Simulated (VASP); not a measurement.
Crystal: Ge.

```xyz
12
Lattice="7.6356 0.0000 0.0000 -3.8178 6.6127 0.0000 0.0000 0.0000 5.1886" Properties=species:S:1:pos:R:3 pbc="T T T"
Ge    2.2131    0.0000    0.0000
Ge   -1.1066    1.9166    3.4591
Ge    2.7113    4.6960    1.7295
Ge    5.4225    0.0000    2.5943
Ge   -2.7113    4.6960    0.8648
Ge    1.1066    1.9166    4.3239
Ge    0.0000    5.3990    3.8915
Ge   -0.8578    3.9132    2.1619
Ge    0.8578    3.9132    0.4324
Ge    3.8178    1.2137    1.2972
Ge    4.6756    2.6995    4.7563
Ge    2.9600    2.6995    3.0267
```

The cell was generated, and may not be a known phase.

| Quantity | Value |
| --- | --- |
| Program | VASP 6.6.1 |
| Task | relaxation of cell and atoms |
| Functional | PBE |
| Potentials or basis | VASP PAW PBE potentials, release 64 (Ge_d) |
| Cutoff | 600 eV |
| k mesh | 3 × 3 × 4 |
| Occupations | gaussian, width 0.1 eV |
| Spin | no spin polarisation |

At the start: pressure 9.6 GPa; volume 21.83 Å³/atom.

Q: Where does the relaxation end?

A: Over 6 steps the energy falls by 80.7 meV/atom and the volume is 24.92 Å³/atom (+14.1 %); space group P6_522 (No. 179, to 0.1 Å) before and after.

The path:
| step | energy change (eV) | largest force (eV/Å) | pressure (GPa) | volume (Å³) |
| --- | --- | --- | --- | --- |
| 1 | 0.0000 | 0.3871 | 9.64 | 261.98 |
| 2 | -0.7777 | 0.2943 | -2.84 | 314.99 |
| 3 | -0.9505 | 0.1296 | 0.08 | 296.93 |
| 4 | -0.9503 | 0.1379 | -0.04 | 297.66 |
| 5 | -0.9618 | 0.0785 | -0.07 | 298.15 |
| 6 | -0.9682 | 0.0337 | -0.08 | 299.04 |

Final structure:
```cif
data_structure
_symmetry_space_group_name_H-M 'P 1'
_symmetry_Int_Tables_number 1
_cell_length_a 7.9206
_cell_length_b 7.9206
_cell_length_c 5.5041
_cell_angle_alpha 90.000
_cell_angle_beta 90.000
_cell_angle_gamma 120.000
_cell_volume 299.04
loop_
_atom_site_label
_atom_site_type_symbol
_atom_site_fract_x
_atom_site_fract_y
_atom_site_fract_z
_atom_site_occupancy
Ge1 Ge 0.29027 0.00000 0.00000 1
Ge2 Ge 0.00000 0.29027 0.66667 1
Ge3 Ge 0.70973 0.70973 0.33333 1
Ge4 Ge 0.70973 0.00000 0.50000 1
Ge5 Ge 0.00000 0.70973 0.16667 1
Ge6 Ge 0.29027 0.29027 0.83333 1
Ge7 Ge 0.40817 0.81633 0.75000 1
Ge8 Ge 0.18367 0.59183 0.41667 1
Ge9 Ge 0.40817 0.59183 0.08333 1
Ge10 Ge 0.59183 0.18367 0.25000 1
Ge11 Ge 0.81633 0.40817 0.91667 1
Ge12 Ge 0.59183 0.40817 0.58333 1
```

Timing: the PBE cell relaxation behind this (12 atoms in its input) took 88 min of wall time on one MPI rank of virtual AMD Turin. Command: `mpirun -np 1 vasp_std > vasp.out`. The host was shared with other jobs, which can slow a run.
